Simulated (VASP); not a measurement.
# SnO2 (R3m) in VASP: a series of runs

Runs on SnO2. Level: LDA. Tasks: single point.

Program: VASP 6.6.1. These are calculated values, not measurements. Logs are shortened: lines on timing, memory, paths and dates and some standing lists are left out, and cuts for length are marked.

### 1 The cell of the first run

It takes space group R3m (No. 160, trigonal). Conventional cell: a = 6.416 Å, b = 6.416 Å, c = 12.244 Å, α = 90.00°, β = 90.00°, γ = 120.00°. Within 2.8 Å of Sn (site symmetry 3m) lie 6 O at 2.09 Å. Within 2.7 Å of Sn (site symmetry m) lie 6 O at 2.03 to 2.09 Å. Within 2.7 Å of O (site symmetry 3m) lie 3 Sn at 2.03 Å and 3 O at 2.58 Å. O (site symmetry m) has 3 Sn at 2.09 Å and 6 O at 2.67 to 2.84 Å within 2.9 Å. Within 2.9 Å of O (site symmetry 3m) lie 3 Sn at 2.09 Å and 6 O at 2.67 to 2.84 Å. O (site symmetry m) has 4 Sn at 2.09 to 3.12 Å and 12 O at 2.58 to 3.21 Å within 3.3 Å.

### 2 Single point, LDA (atom 5 (O) moved -0.133 Å along Cartesian [0 0 1])

Input file INCAR:

```
PREC     = Accurate       # precision mode
ENCUT    = 520            # plane-wave cutoff, eV
EDIFF    = 1E-6           # SCF threshold, eV
ISMEAR   = 0              # smearing method
SIGMA    = 0.05           # smearing width, eV
LREAL    = False          # projectors in reciprocal space
LASPH    = True           # aspherical terms in the spheres
NELM     = 60             # most SCF steps
ALGO     = Normal         # electronic algorithm
ISIF     = 2              # what is computed and relaxed
LWAVE    = False          # write WAVECAR
LCHARG   = False          # write CHGCAR
NBANDS   = 64             # bands
```

Input file KPOINTS:

```
regular mesh
0
Gamma
  6 6 6
```

Input file POSCAR:

```
SnO2
1.0
   -3.2078313831     -1.8520423126      4.0813809037
    3.2078313831     -1.8520423126      4.0813809037
    0.0000000000      3.7040846251      4.0813809037
Sn O
4 8
Direct
    0.5000000000      0.5000000000      0.5000000000
    1.0000000000      1.0000000000      0.5000000000
    1.0000000000      0.5000000000      0.0000000000
    0.5000000000      1.0000000000      0.0000000000
    0.2343037074      0.2343037074      0.2343037074
    0.7451905456      0.7451905456      0.2451905456
    0.7451905456      0.2451905456      0.7451905456
    0.2451905456      0.7451905456      0.7451905456
    0.7548094544      0.7548094544      0.7548094544
    0.2548094544      0.2548094544      0.7548094544
    0.2548094544      0.7548094544      0.2548094544
    0.7548094544      0.2548094544      0.2548094544
```

Potentials or basis: VASP PAW LDA potentials, release 64 (Sn_d, O).

On the command line:

```sh
$ cat potpaw_LDA.64/Sn_d/POTCAR potpaw_LDA.64/O/POTCAR > POTCAR
$ mpirun -np 1 vasp_std > vasp.out
```

OUTCAR:

```text
PREC = Accurate
   ENCUT = 520
   EDIFF = 1E-6
   ISMEAR = 0
   LREAL = False
   LASPH = True
   NELM = 60
   ISIF = 2

 ion  position               nearest neighbor table
   1  0.500  0.500  0.500-   7 2.09   8 2.09  11 2.09  12 2.09   6 2.09  10 2.09   2 3.21   2 3.21
                             3 3.21   4 3.21   4 3.21   3 3.21
   2  0.000  0.000  0.500-   5 2.03   7 2.09   8 2.09  11 2.09  12 2.09   9 2.09   1 3.21   1 3.21
                             3 3.21   3 3.21   4 3.21   4 3.21
   3  0.000  0.500  0.000-   5 2.03   6 2.09   9 2.09  10 2.09   8 2.09  12 2.09   4 3.21   4 3.21
                             2 3.21   1 3.21   1 3.21   2 3.21
   4  0.500  0.000  0.000-   5 2.03   6 2.09   9 2.09  10 2.09   7 2.09  11 2.09   3 3.21   3 3.21
                             1 3.21   1 3.21   2 3.21   2 3.21
   5  0.234  0.234  0.234-   3 2.03   4 2.03   2 2.03
   6  0.745  0.745  0.245-   3 2.09   4 2.09   1 2.09
   7  0.745  0.245  0.745-   1 2.09   2 2.09   4 2.09
   8  0.245  0.745  0.745-   1 2.09   2 2.09   3 2.09
   9  0.755  0.755  0.755-   3 2.09   4 2.09   2 2.09
  10  0.255  0.255  0.755-   3 2.09   4 2.09   1 2.09
  11  0.255  0.755  0.255-   1 2.09   2 2.09   4 2.09
  12  0.755  0.255  0.255-   1 2.09   2 2.09   3 2.09

  LATTYP: Found a trigonal (rhomboedric) cell.
 ALAT       =     5.5116161869
 COS(alpha) =     0.3225221110

  Lattice vectors:

 A1 = (  -3.2078313831,  -1.8520423126,   4.0813809037)
 A2 = (   3.2078313831,  -1.8520423126,   4.0813809037)
 A3 = (   0.0000000000,   3.7040846251,   4.0813809037)

Analysis of symmetry for initial positions (statically):
=====================================================================
 Subroutine PRICEL returns:
 Original cell was already a primitive cell.

 Routine SETGRP: Setting up the symmetry group for a
 trigonal (rhombohedral) supercell.

 Subroutine GETGRP returns: Found  6 space group operations
 (whereof  6 operations were pure point group operations)
 out of a pool of 12 trial point group operations.

The static configuration has the point symmetry C_3v.

Analysis of symmetry for dynamics (positions and initial velocities):
=====================================================================
 Subroutine PRICEL returns:
 Original cell was already a primitive cell.

 Routine SETGRP: Setting up the symmetry group for a
 trigonal (rhombohedral) supercell.

 Subroutine GETGRP returns: Found  6 space group operations
 (whereof  6 operations were pure point group operations)
 out of a pool of 12 trial point group operations.

The dynamic configuration has the point symmetry C_3v.

 Subroutine INISYM returns: Found  6 space group operations
 (whereof  6 operations are pure point group operations),
 and found     1 'primitive' translations

----------------------------------------------------------------------------------------

                                     Primitive cell

  volume of cell :     145.4859

  direct lattice vectors                    reciprocal lattice vectors
    -3.207831383 -1.852042313  4.081380904    -0.155868542 -0.089990745  0.081671704
     3.207831383 -1.852042313  4.081380904     0.155868542 -0.089990745  0.081671704
     0.000000000  3.704084625  4.081380904     0.000000000  0.179981489  0.081671704

  length of vectors
     5.511616187  5.511616187  5.511616187     0.197645146  0.197645146  0.197645146

  position of ions in fractional coordinates (direct lattice)
     0.500000000  0.500000000  0.500000000
     0.000000000  0.000000000  0.500000000
     0.000000000  0.500000000  0.000000000
     0.500000000  0.000000000  0.000000000
     0.234303707  0.234303707  0.234303707
     0.745190546  0.745190546  0.245190546
     0.745190546  0.245190546  0.745190546
     0.245190546  0.745190546  0.745190546
     0.754809454  0.754809454  0.754809454
     0.254809454  0.254809454  0.754809454
     0.254809454  0.754809454  0.254809454
     0.754809454  0.254809454  0.254809454

  ion indices of the primitive-cell ions
   primitive index   ion index
                 1           1
                 2           2
                 3           3
                 4           4
                 5           5
                 6           6
                 7           7
                 8           8
                 9           9
                10          10
                11          11
                12          12

----------------------------------------------------------------------------------------

 KPOINTS: regular mesh

Automatic generation of k-mesh.
 Grid dimensions read from file:
 generate k-points for:    6    6    6

 Generating k-lattice:

  Cartesian coordinates                     Fractional coordinates (reciprocal lattice)
    -0.025978090 -0.014998457  0.013611951     0.166666667 -0.000000000 -0.000000000
     0.025978090 -0.014998457  0.013611951    -0.000000000  0.166666667 -0.000000000
     0.000000000  0.029996915  0.013611951    -0.000000000 -0.000000000  0.166666667

  Length of vectors
     0.032940858  0.032940858  0.032940858

  Shift w.r.t. Gamma in fractional coordinates (k-lattice)
     0.000000000  0.000000000  0.000000000

 Subroutine IBZKPT returns following result:
 ===========================================

 Found     32 irreducible k-points:

 Following reciprocal coordinates:
            Coordinates               Weight
  0.000000  0.000000  0.000000      1.000000
  0.166667 -0.000000  0.000000      6.000000
  0.333333 -0.000000  0.000000      6.000000
  0.500000 -0.000000  0.000000      3.000000
  0.166667  0.166667 -0.000000      6.000000
  0.333333  0.166667  0.000000     12.000000
[... 16 lines left out ...]
  0.500000  0.500000  0.166667      6.000000
 -0.333333  0.500000  0.166667     12.000000
 [... further k-points ...]
   k-points           NKPTS =     32   k-points in BZ     NKDIM =     32   number of bands    NBANDS=     64
   number of dos      NEDOS =    301   number of ions     NIONS =     12
   total plane-waves  NPLWV =  74088
   dimension x,y,z NGX =    42 NGY =   42 NGZ =   42
   dimension x,y,z NGXF=    84 NGYF=   84 NGZF=   84
   ions per type =               4   8
   NGX,Y,Z   is equivalent  to a cutoff of  12.67, 12.67, 12.67 a.u.
   NGXF,Y,Z  is equivalent  to a cutoff of  25.34, 25.34, 25.34 a.u.
 SYSTEM =  unknown system
   PREC   = accura    normal or accurate (medium, high low for compatibility)
   ISTART =      0    job   : 0-new  1-cont  2-samecut
   ICHARG =      2    charge: 1-file 2-atom 10-const
   ISPIN  =      1    spin polarized calculation?
   LNONCOLLINEAR =      F non collinear calculations
   LSORBIT =      F    spin-orbit coupling
   LASPH  =      T    aspherical Exc in radial PAW
   ENCUT  =  520.0 eV  38.22 Ry    6.18 a.u.  10.25 10.25 10.25*2*pi/ulx,y,z
   NELM   =     60;   NELMIN=  2; NELMDL= -5     # of ELM steps
   EDIFF  = 0.1E-05   stopping-criterion for ELM
   LREAL  =      F    real-space projection
   EDIFFG = 0.1E-04   stopping-criterion for IOM
   NSW    =      0    number of steps for IOM
   IBRION =     -1    ionic relax: 0-MD 1-quasi-New 2-CG
   NFREE  =      0    steps in history (QN), initial steepest desc. (CG)
   ISIF   =      2    stress and relaxation
   ISYM   =      2    0-nonsym 1-usesym 2-fastsym
   POTIM  = 0.5000    time-step for ionic-motion
   TEBEG  =    0.0;   TEEND  =   0.0 temperature during run
   PSTRESS=    0.0 pullay stress
   NELECT =     104.0000    total number of electrons
   NUPDOWN=      -1.0000    fix difference up-down
   EMIN   =  10.00;   EMAX   =-10.00  energy-range for DOS
   EFERMI =   0.00;   METHOD = LEGACY
   ISMEAR =     0;   SIGMA  =   0.05  broadening in eV -4-tet -1-fermi 0-gaus
   EFERMI_NEDOS =   21; number of points for ismear=-14 and -15
   IALGO  =     38    algorithm
   IMIX   =      4    mixing-type and parameters
     AMIX     =   0.40;   BMIX     =  1.00
     AMIX_MAG =   1.60;   BMIX_MAG =  1.00
  volume/ion in A,a.u.               =      12.12        81.82
  Fermi-wavevector in a.u.,A,eV,Ry     =   1.463791  2.766163 29.152978  2.142683
  Thomas-Fermi vector in A             =   2.579844
   LORBIT       =      0    0 simple, 1 ext, 2 COOP (PROOUT), +10 PAW based schemes
   GGA     = CA    functional components
   LHFCALC =     F    Hartree Fock is set to
   AEXX    =    0.0000 exact exchange contribution
   IVDW    =     0    specifies the selected vdW correction
   LEPSILON=     F    determine dielectric tensor
   LRPA    =     F    only Hartree local field effects (RPA)
 non-spin polarized calculation
 Gauss-broadening in eV      SIGMA  =   0.05
  energy-cutoff  :      520.00
  volume of cell :      145.49
 maximum number of plane-waves:      3946
 NGX is ok and might be reduce to    42

 number of electron     104.0000034 magnetization

 Free energy of the ion-electron system (eV)
  ---------------------------------------------------
  ext. energy  EPLUGINS =         0.00000000
  ---------------------------------------------------
  free energy    TOTEN  =       -82.13275019 eV

  energy without entropy =      -82.13275019  energy(sigma->0) =      -82.13275019

 E-fermi :   5.7661     XC(G=0): -11.6721

 val. band max:        5.5033749484   @ k =   0.0000   0.0000   0.0000
 cond. band min:       7.1119451973   @ k =   0.0000   0.0000   0.0000
 fundamental gap:      1.6085702488
 Fermi energy:         5.7660986977

 k-point     1 :       0.0000    0.0000    0.0000
  band No.  band energies     occupation
      1     -15.4816      2.00000
      2     -15.3359      2.00000
      3     -15.3359      2.00000
      4     -14.8127      2.00000
      5     -14.4668      2.00000
      6     -14.4668      2.00000
[... 56 lines left out ...]
     63      16.2737      0.00000
     64      16.2807      0.00000

 k-point     2 :       0.1667   -0.0000    0.0000
  band No.  band energies     occupation
      1     -15.4348      2.00000
      2     -15.2940      2.00000
      3     -15.2895      2.00000
      4     -14.7729      2.00000
      5     -14.5313      2.00000
      6     -14.4509      2.00000
[... 1530 lines left out ...]
     63      15.0636      0.00000
     64      15.3127      0.00000

 [... further k-points ...]
[... 5 lines left out ...]
  --------------------------------------------------------------------------------------
  -------------------------------------------------------------------------------------
  Total        2.9021749      2.9021749      1.6543737     -0.0000000     -0.0000000      0.0000000
  in kB       31.9604837     31.9604837     18.2189521     -0.0000000     -0.0000000      0.0000000
  external PRESSURE =      27.3799732 kB  Pullay stress =       0.0000000 kB

 VOLUME and BASIS-vectors are now :
 -----------------------------------------------------------------------------
  energy-cutoff  :      520.00
  volume of cell :      145.49
      direct lattice vectors                 reciprocal lattice vectors
    -3.207831383 -1.852042313  4.081380904    -0.155868542 -0.089990745  0.081671704
     3.207831383 -1.852042313  4.081380904     0.155868542 -0.089990745  0.081671704
     0.000000000  3.704084625  4.081380904     0.000000000  0.179981489  0.081671704

 POSITION                                       TOTAL-FORCE (eV/Angst)
 -----------------------------------------------------------------------------------
      0.00000     -0.00000      6.12207         0.000000      0.000000     -0.020682
      0.00000      1.85204      2.04069         0.000000      0.486493     -0.344636
      1.60392     -0.92602      2.04069         0.421316     -0.243247     -0.344636
     -1.60392     -0.92602      2.04069        -0.421316     -0.243247     -0.344636
      0.00000     -0.00000      2.86885         0.000000     -0.000000      1.577185
      0.00000     -1.85204      7.08353         0.000000     -0.008400      0.088649
     -1.60392      0.92602      7.08353        -0.007275      0.004200      0.088649
      1.60392      0.92602      7.08353         0.007275      0.004200      0.088649
      0.00000     -0.00000      9.24199         0.000000      0.000000     -0.088692
      0.00000      1.85204      5.16061         0.000000     -0.322019     -0.233283
      1.60392     -0.92602      5.16061        -0.278877      0.161010     -0.233283
     -1.60392     -0.92602      5.16061         0.278877      0.161010     -0.233283
 -----------------------------------------------------------------------------------
    total drift:                                0.000000     -0.000000     -0.000290

  FREE ENERGIE OF THE ION-ELECTRON SYSTEM (eV)
  ---------------------------------------------------
  free  energy   TOTEN  =       -82.1327501895 eV

  energy  without entropy=      -82.1327501895  energy(sigma->0) =      -82.13275019
```

Wall time 6.5 min (1 thread of Intel Xeon Platinum 8259CL at 2.50GHz (Skylake/Cascade Lake), shared host); peak memory 0.34 GiB.

What came out:

| Property | Result |
| --- | --- |
| Free energy | -82.1328 eV |
| Pressure | 2.7 GPa |
| Largest force | 1.577 eV/Å |
| Band gap on the k mesh | 1.61 eV |

Forces on the atoms (eV/Å):
```
Sn   0.000  0.000 -0.021
Sn   0.000  0.486 -0.345
Sn   0.421 -0.243 -0.345
Sn  -0.421 -0.243 -0.345
O    0.000  0.000  1.577
O    0.000 -0.008  0.089
O   -0.007  0.004  0.089
O    0.007  0.004  0.089
O    0.000  0.000 -0.089
O    0.000 -0.322 -0.233
O   -0.279  0.161 -0.233
O    0.279  0.161 -0.233
```

Caveat: the cell differs from its parent crystal (atom 5 (O) moved -0.133 Å along Cartesian [0 0 1]); spin-orbit coupling is left out, which moves the levels of the heavy elements; forces of over 1 eV/Å act on the atoms, so gaps and moduli don't describe the material at rest.

[end of part 1 of 2]
